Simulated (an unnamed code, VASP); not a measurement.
**As2H in VASP and in the unnamed code**

```xyz
3
Lattice="3.5713 0.0000 0.0000 -1.7857 3.0929 0.0000 0.0000 0.0000 18.3976" Properties=species:S:1:pos:R:3 pbc="T T T"
As    0.0000    2.0619    5.3976
As    1.7857    1.0310    4.0000
H     0.0000    2.0619    7.9476
```

Alike in both runs: task single point; functional PBE; dispersion D3(BJ); k mesh 9 × 9 × 1; occupations gaussian, width 0.05 eV; collinear spin.

|  | VASP | unnamed code |
| --- | --- | --- |
| version | VASP 6.6.1 | unnamed code |
| potentials or method | VASP PAW PBE potentials, release 64 (As_d, H) | scalar-relativistic, plane waves, PAW |
| plane-wave cutoff (eV) | 400 | 420 |
| valence electrons in the cell | 31 | 31 |

|  | VASP | unnamed code | unnamed code less VASP |
| --- | --- | --- | --- |
| gap on the k mesh at the Fermi level (eV) | 1.04 | 1.05 | +0.010 |
| least direct gap on the mesh (eV) | 1.48 | 1.49 | +0.009 |
| rms of the force components (eV/Å) | 0.095 | 0.088 | -0.0071 |
| net moment per atom (μB) | 0.33 | 0.33 | 0.000 |
| size of the moment on the site where the two differ most (μB) | 0.34 | 0.70 | +0.360 |

Site moments also hang on the region over which each program counts them. Atom by atom the forces differ by 0.012 eV/Å (rms over components). The unnamed code's warnings: stability check not made.

How long it took:

|  | VASP | unnamed code |
| --- | --- | --- |
| wall time | not given | 14 s |
| run on | 1 core | 1 thread |
| processor | Intel Xeon 6975P-C (Granite Rapids) | Arm Neoverse V1 |
| launch command | `mpirun -np 1 vasp_std > vasp.out` | `dft run input.yaml --threads 1 --pin off --max-ram 3072MiB --backend cpu --events-out ev --progress --plain --runs-dir out` |

Each run was timed once on a shared host, so it is rough. A time includes anything else that the run computed. The unnamed code was a development build. These times show the scale of the cost.
